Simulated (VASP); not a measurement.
# GaAs (F-43m) in VASP: dielectric tensor with PBEsol

Aim: the dielectric tensor of GaAs with PBEsol.

Program: VASP 6.6.1. These are calculated values, not measurements. Logs are shortened: lines on timing, memory, paths and dates and some standing lists are left out, and cuts for length are marked.

## 1. The cell of the first run

Symmetry: F-43m, No. 216, cubic system. The conventional cell has a = 5.654 Å, b = 5.654 Å, c = 5.654 Å, α = 90.00°, β = 90.00°, γ = 90.00°. Within 3.2 Å of Ga (site symmetry -43m) lie 4 As at 2.45 Å. Within 3.2 Å of As (site symmetry -43m) lie 4 Ga at 2.45 Å.

## 2. Dielectric tensor, PBEsol

INCAR

```
SYSTEM = GaAs
  PREC = Accurate
  ENCUT = 400
  EDIFF = 1E-8
  ISMEAR = 0
  SIGMA = 0.01
  LREAL = .FALSE.
  LASPH = .TRUE.
  NELM = 120
  ALGO = Normal
  ISIF = 2
  LWAVE = .FALSE.
  LCHARG = .FALSE.
  GGA = PS
  LEPSILON = .TRUE.
  GGA_COMPAT = .FALSE.
```

KPOINTS

```
Automatic mesh
0
G
  9 9 9
  0 0 0
```

POSCAR

```
GaAs
1.0
    0.0000000000      2.8268500000      2.8268500000
    2.8268500000      0.0000000000      2.8268500000
    2.8268500000      2.8268500000      0.0000000000
Ga As
1 1
Direct
    0.0000000000      0.0000000000      0.0000000000
    0.2500000000      0.2500000000      0.2500000000
```

Potentials or basis: VASP PAW PBE potentials, release 64 (Ga_d, As_d).

Run with:

```bash
$ cat potpaw_PBE.64/Ga_d/POTCAR potpaw_PBE.64/As_d/POTCAR > POTCAR
$ mpirun -np 1 vasp_std > vasp.out
```

OUTCAR:

```text
SYSTEM = GaAs
   PREC = Accurate
   ENCUT = 400
   EDIFF = 1E-8
   ISMEAR = 0
   LREAL = .FALSE.
   LASPH = .TRUE.
   NELM = 120
   ISIF = 2
   GGA = PS
   LEPSILON = .TRUE.

 ion  position               nearest neighbor table
   1  0.000  0.000  0.000-   2 2.45   2 2.45   2 2.45   2 2.45
   2  0.250  0.250  0.250-   1 2.45   1 2.45   1 2.45   1 2.45

  LATTYP: Found a face centered cubic cell.
 ALAT       =     5.6537000000

  Lattice vectors:

 A1 = (   0.0000000000,   2.8268500000,   2.8268500000)
 A2 = (   2.8268500000,   0.0000000000,   2.8268500000)
 A3 = (   2.8268500000,   2.8268500000,   0.0000000000)

Analysis of symmetry for initial positions (statically):
=====================================================================
 Subroutine PRICEL returns:
 Original cell was already a primitive cell.

 Routine SETGRP: Setting up the symmetry group for a
 face centered cubic supercell.

 Subroutine GETGRP returns: Found 24 space group operations
 (whereof 24 operations were pure point group operations)
 out of a pool of 48 trial point group operations.

The static configuration has the point symmetry T_d .

Analysis of symmetry for dynamics (positions and initial velocities):
=====================================================================
 Subroutine PRICEL returns:
 Original cell was already a primitive cell.

 Routine SETGRP: Setting up the symmetry group for a
 face centered cubic supercell.

 Subroutine GETGRP returns: Found 24 space group operations
 (whereof 24 operations were pure point group operations)
 out of a pool of 48 trial point group operations.

The dynamic configuration has the point symmetry T_d .

 Subroutine INISYM returns: Found 24 space group operations
 (whereof 24 operations are pure point group operations),
 and found     1 'primitive' translations

----------------------------------------------------------------------------------------

                                     Primitive cell

  volume of cell :      45.1792

  direct lattice vectors                    reciprocal lattice vectors
     0.000000000  2.826850000  2.826850000    -0.176875321  0.176875321  0.176875321
     2.826850000  0.000000000  2.826850000     0.176875321 -0.176875321  0.176875321
     2.826850000  2.826850000  0.000000000     0.176875321  0.176875321 -0.176875321

  length of vectors
     3.997769609  3.997769609  3.997769609     0.306357042  0.306357042  0.306357042

  position of ions in fractional coordinates (direct lattice)
     0.000000000  0.000000000  0.000000000
     0.250000000  0.250000000  0.250000000

  ion indices of the primitive-cell ions
   primitive index   ion index
                 1           1
                 2           2

----------------------------------------------------------------------------------------

 KPOINTS: Automatic mesh

Automatic generation of k-mesh.
 Grid dimensions read from file:
 generate k-points for:    9    9    9

 Generating k-lattice:

  Cartesian coordinates                     Fractional coordinates (reciprocal lattice)
    -0.019652813  0.019652813  0.019652813     0.111111111  0.000000000  0.000000000
     0.019652813 -0.019652813  0.019652813     0.000000000  0.111111111  0.000000000
     0.019652813  0.019652813 -0.019652813     0.000000000  0.000000000  0.111111111

  Length of vectors
     0.034039671  0.034039671  0.034039671

  Shift w.r.t. Gamma in fractional coordinates (k-lattice)
     0.000000000  0.000000000  0.000000000

[... 67 lines left out ...]
   IALGO  =     38    algorithm
   IMIX   =      4    mixing-type and parameters
     AMIX     =   0.40;   BMIX     =  1.00
     AMIX_MAG =   1.60;   BMIX_MAG =  1.00
  volume/ion in A,a.u.               =      22.59       152.44
  Fermi-wavevector in a.u.,A,eV,Ry     =   1.395773  2.637628 26.506623  1.948182
  Thomas-Fermi vector in A             =   2.519192
   LORBIT       =      0    0 simple, 1 ext, 2 COOP (PROOUT), +10 PAW based schemes
   GGA     = PS    functional components
   LHFCALC =     F    Hartree Fock is set to
   AEXX    =    0.0000 exact exchange contribution
   IVDW    =     0    specifies the selected vdW correction
   LEPSILON=     T    determine dielectric tensor
   LRPA    =     F    only Hartree local field effects (RPA)
 non-spin polarized calculation
 Gauss-broadening in eV      SIGMA  =   0.01
  energy-cutoff  :      400.00
  volume of cell :       45.18
 maximum number of plane-waves:       869
 NGX is ok and might be reduce to    28

--------------------------------------- Ionic step        1  -------------------------------------------

 number of electron      27.9999988 magnetization

 E-fermi :   3.1752     XC(G=0): -10.1277

 val. band max:        3.0011260814   @ k =   0.0000   0.0000   0.0000
 cond. band min:       3.4515832309   @ k =   0.0000   0.0000   0.0000
 fundamental gap:      0.4504571495
 Fermi energy:         3.1752064113

 k-point     1 :       0.0000    0.0000    0.0000
  band No.  band energies     occupation
      1     -32.0731      2.00000
      2     -32.0731      2.00000
      3     -32.0731      2.00000
      4     -32.0628      2.00000
      5     -32.0628      2.00000
      6     -11.7631      2.00000
[... 481 lines left out ...]
      5     -32.0615      2.00000
      6     -11.8747      2.00000
[... 10 lines left out ...]
     17      12.7592      0.00000
     18      12.7592      0.00000

 [... further k-points ...]

  FORCE on cell =-STRESS in cart. coord.  units (eV):
  Direction    XX          YY          ZZ          XY          YZ          ZX
  --------------------------------------------------------------------------------------
  -------------------------------------------------------------------------------------
  Total       -0.0353711     -0.0353711     -0.0353711     -0.0000000      0.0000000     -0.0000000
  in kB       -1.2543551     -1.2543551     -1.2543551     -0.0000000      0.0000000     -0.0000000
  external PRESSURE =      -1.2543551 kB  Pullay stress =       0.0000000 kB

 VOLUME and BASIS-vectors are now :
 -----------------------------------------------------------------------------
  energy-cutoff  :      400.00
  volume of cell :       45.18
      direct lattice vectors                 reciprocal lattice vectors
     0.000000000  2.826850000  2.826850000    -0.176875321  0.176875321  0.176875321
     2.826850000  0.000000000  2.826850000     0.176875321 -0.176875321  0.176875321
     2.826850000  2.826850000  0.000000000     0.176875321  0.176875321 -0.176875321

 POSITION                                       TOTAL-FORCE (eV/Angst)
 -----------------------------------------------------------------------------------
      0.00000      0.00000      0.00000         0.000000      0.000000      0.000000
      1.41342      1.41342      1.41342        -0.000000     -0.000000     -0.000000
 -----------------------------------------------------------------------------------
    total drift:                                0.000000      0.000000      0.000001

  FREE ENERGIE OF THE ION-ELECTRON SYSTEM (eV)
  ---------------------------------------------------
  free  energy   TOTEN  =        -9.1113970717 eV

  energy  without entropy=       -9.1113970717  energy(sigma->0) =       -9.11139707

 HEAD OF MICROSCOPIC STATIC DIELECTRIC TENSOR (INDEPENDENT PARTICLE, excluding Hartree and local field effects)
 ------------------------------------------------------
          30.605828     0.000000    -0.000000
           0.000000    30.605828     0.000000
          -0.000000     0.000000    30.605828
 ------------------------------------------------------

 Free energy of the ion-electron system (eV)
  ---------------------------------------------------
  ---------------------------------------------------
  free energy    TOTEN  =        -3.76494653 eV

  energy without entropy =       -3.76494653

------------------------ aborting loop because EDIFF is reached ----------------------------------------

--------------------------------------- Ionic step        2  -------------------------------------------

------------------------ aborting loop because EDIFF is reached ----------------------------------------

--------------------------------------- Ionic step        3  -------------------------------------------

 Free energy of the ion-electron system (eV)
  ---------------------------------------------------
  ---------------------------------------------------
  free energy    TOTEN  =        -3.76493217 eV

  energy without entropy =       -3.76493217

------------------------ aborting loop because EDIFF is reached ----------------------------------------

 PIEZOELECTRIC TENSOR FIELD DIRECTION 3  (e Angst)
 -----------------------------------------------------------------------------
     0.00058 -3.28037  0.00000           (  0.00000 -0.00554  0.00000)
    -3.28037  0.00058  0.00000           ( -0.00554  0.00000  0.00000)
     0.00000  0.00000 -0.00341           (  0.00000  0.00000 -0.00000)

 PIEZOELECTRIC TENSOR FIELD DIRECTION 3  (C/m^2)
 -----------------------------------------------------------------------------
     0.00021 -1.16331  0.00000
    -1.16331  0.00021  0.00000
     0.00000  0.00000 -0.00121

 MACROSCOPIC STATIC DIELECTRIC TENSOR (including local field effects in DFT)
 ------------------------------------------------------
          30.004137     0.000000    -0.000000
           0.000000    30.004137     0.000000
           0.000000     0.000000    30.004137
 ------------------------------------------------------

 PIEZOELECTRIC TENSOR (including local field effects)  for field in x, y, z        (e  Angst)
          XX          YY          ZZ          XY          YZ          ZX
  --------------------------------------------------------------------------------
  x    -0.00000    -0.00000    -0.00000     0.00000    -3.29138     0.00000
  y    -0.00000     0.00000    -0.00000     0.00000     0.00000    -3.29138
  z     0.00000     0.00000     0.00000    -3.29138     0.00000     0.00000

 PIEZOELECTRIC TENSOR (including local field effects)  for field in x, y, z        (C/m^2)
          XX          YY          ZZ          XY          YZ          ZX
  --------------------------------------------------------------------------------
  x    -0.00000    -0.00000    -0.00000     0.00000    -1.16721     0.00000
  y    -0.00000     0.00000    -0.00000     0.00000     0.00000    -1.16721
  z     0.00000     0.00000     0.00000    -1.16721     0.00000     0.00000

 BORN EFFECTIVE CHARGES (including local field effects) (in |e|, cummulative output)
 ---------------------------------------------------------------------------------
 ion    1
    1     2.23213     0.00000    -0.00000
    2     0.00000     2.23213     0.00000
    3    -0.00000     0.00000     2.23213
 ion    2
    1    -2.23213     0.00000     0.00000
    2     0.00000    -2.23213     0.00000
    3     0.00000     0.00000    -2.23213
```

Wall time 42 min (1 thread of AMD EPYC, shared host); peak memory 0.28 GiB.

What came out:

```
Band gap on the k mesh                  : 0.45 eV
Electronic dielectric tensor (diagonal) : 30.00
Born charges (mean of the diagonal)     : Ga +2.23; As -2.23 e
```

Levels at points of the mesh, in eV from the valence-band top:
```csv
k point,band 12,band 13,band 14,band 15,band 16,band 17
"(0.00, 0.00, 0.00)",0.00,0.00,0.00,0.45,3.70,3.70
```

Electronic dielectric tensor:
```
30.00  0.00  0.00
 0.00 30.00  0.00
 0.00  0.00 30.00
```

Born effective charge tensors (e):
atom 1, Ga
```
2.23 0.00 0.00
0.00 2.23 0.00
0.00 0.00 2.23
```
atom 2, As
```
-2.23  0.00  0.00
 0.00 -2.23  0.00
 0.00  0.00 -2.23
```

Caveat: the gap is small at this level, which inflates the dielectric constant; semilocal functionals underestimate gaps, and a narrow one can read as zero; the PAW data sets were made with another functional, which shifts forces and pressure a little.
